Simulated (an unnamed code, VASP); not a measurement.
One calculation of H2CO2, two programs

```xyz
5
Lattice="12.6897 0.0000 0.0000 0.0000 13.1897 0.0000 0.0000 0.0000 13.6897" Properties=species:S:1:pos:R:3 pbc="T T T"
O     6.7958    6.5802    5.9637
O     6.3282    5.4001    7.8129
C     6.2867    6.4408    7.2169
H     6.6593    7.4981    5.6657
H     5.8381    7.3767    7.6191
```

Alike in both runs: task single point; functional PBE; k mesh 1 × 1 × 1; occupations gaussian, width 0.005 eV; no spin polarisation.

```csv
,VASP,unnamed code
version,VASP 6.6.1,unnamed code
potentials or method,"VASP PAW PBE potentials, release 64 (O, C, H)","scalar-relativistic, plane waves, PAW"
plane-wave cutoff (eV),520,420
valence electrons in the cell,18,18
```

```tsv
	VASP	unnamed code	unnamed code less VASP
rms of the force components (eV/Å)	0.183	0.002	-0.1816
```

One of these differences is far larger than is usual between the two programs; its cause wasn't traced. The functional is the same, so the differences come from potentials, cutoffs and numerics.

Noted on VASP's run: the standard files for N, O and F lose accuracy on very short bonds.

Time and hardware:

- unnamed code: 2.1 s of wall time on 1 NVIDIA H100 GPU, with 2 threads of an AMD EPYC 7R13 (Zen 3).

Each time is that of a single run on a host shared with other jobs, which can slow it. A run may also have computed things that aren't shown. The unnamed code was a development build. These times show the scale of the cost.
